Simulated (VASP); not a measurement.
Runs of VASP 6.6.1 on KCl. The structure is cubic, space group Fm-3m (No. 225). The conventional cell has a = 6.290 Å, b = 6.290 Å, c = 6.290 Å, α = 90.00°, β = 90.00°, γ = 90.00°. Within 4.1 Å of K (site symmetry m-3m) lie 6 Cl at 3.14 Å. Within 4.1 Å of Cl (site symmetry m-3m) lie 6 K at 3.14 Å. 

```csv
level,k mesh,cutoff (eV),gap on the mesh (eV),pressure (GPa)
PBEsol,4 × 4 × 4,500,5.03,-0.4
PBE,6 × 6 × 6,500,5.19,(a)
r2SCAN,6 × 6 × 6,550,5.84,0.0
r2SCAN,4 × 4 × 4,550,5.84,0.0
```

Alike in all rows: task single point; potentials or basis VASP PAW PBE potentials, release 64 (K_sv, Cl); no spin polarisation; cell as given; smearing gaussian 0.01 eV.

Task: Fill in the values left out.

Result: (a) 0.8.

Caveats: some runs use coarse meshes; the PAW data sets were made with another functional, which shifts forces and pressure a little (at least some runs).

Time and hardware: 4 timed runs behind this (inputs of 2 atoms) took 15 s to 2.4 min of wall time each, on one MPI rank of AMD EPYC 7R43 (Zen 3). The hosts were shared with other jobs.
